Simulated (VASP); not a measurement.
Wanted: the native input for a VASP 6.6.1 run.

| Item | Value |
| --- | --- |
| Task | single point |
| Functional | LDA |
| Potentials or basis | VASP PAW LDA potentials, release 64 (Mn_pv, O) |
| Cutoff | 520 eV |
| k mesh | 14 × 14 × 14 |
| Occupations | fermi-dirac, width 0.05 eV |
| Spin | collinear spin, ferromagnetic start |
| Starting moments | [4.0, 0.0] μB |
| Dipole correction | no |
| Further INCAR settings | ALGO = Normal; EDIFF = 1e-07; NBANDS = 20 |

The structure of MnO (zincblende type) lies in POSCAR:

```
MnO
1.0
    0.0000000000      2.4001540386      2.4001540386
    2.4001540386      0.0000000000      2.4001540386
    2.4001540386      2.4001540386      0.0000000000
Mn O
1 1
Direct
    0.0000000000      0.0000000000      0.0000000000
    0.2500000000      0.2500000000      0.2500000000
```

These files were run (other wordings do the same):

INCAR

```
SYSTEM = MnO
PREC = Accurate
ENCUT = 520
EDIFF = 1E-7
ISMEAR = -1
SIGMA = 0.05
LREAL = .False.
LASPH = .True.
NELM = 150
ALGO = Normal
ISIF = 2
LWAVE = .False.
LCHARG = .False.
ISPIN = 2
MAGMOM = 4 0
LORBIT = 11
LMAXMIX = 4
GGA = CA
NBANDS = 20
```

KPOINTS

```
Automatic mesh
0
Gamma
  14 14 14
  0 0 0
```

Potentials or basis: VASP PAW LDA potentials, release 64 (Mn_pv, O).

Command:

```sh
$ cat potpaw_LDA.64/Mn_pv/POTCAR potpaw_LDA.64/O/POTCAR > POTCAR
$ mpirun -np 1 vasp_std > vasp.out
```

Results of the run:

The pressure is -11.7 GPa. The net moment is 4.82 μB per cell and the site moments are Mn +4.27; O +0.19 μB. The valence electrons inside the program's atomic spheres are Mn 11.39; O 4.95.

Caveat: the cell stands under tension; a cell with one magnetic atom can't hold antiferromagnetic order, which such compounds often take.

Wall time 2.3 min on 1 thread of Intel(R) Xeon(R) Platinum 8375C CPU @ 2.90GHz (Ice Lake), with other jobs on the host, peak memory 0.21 GiB.
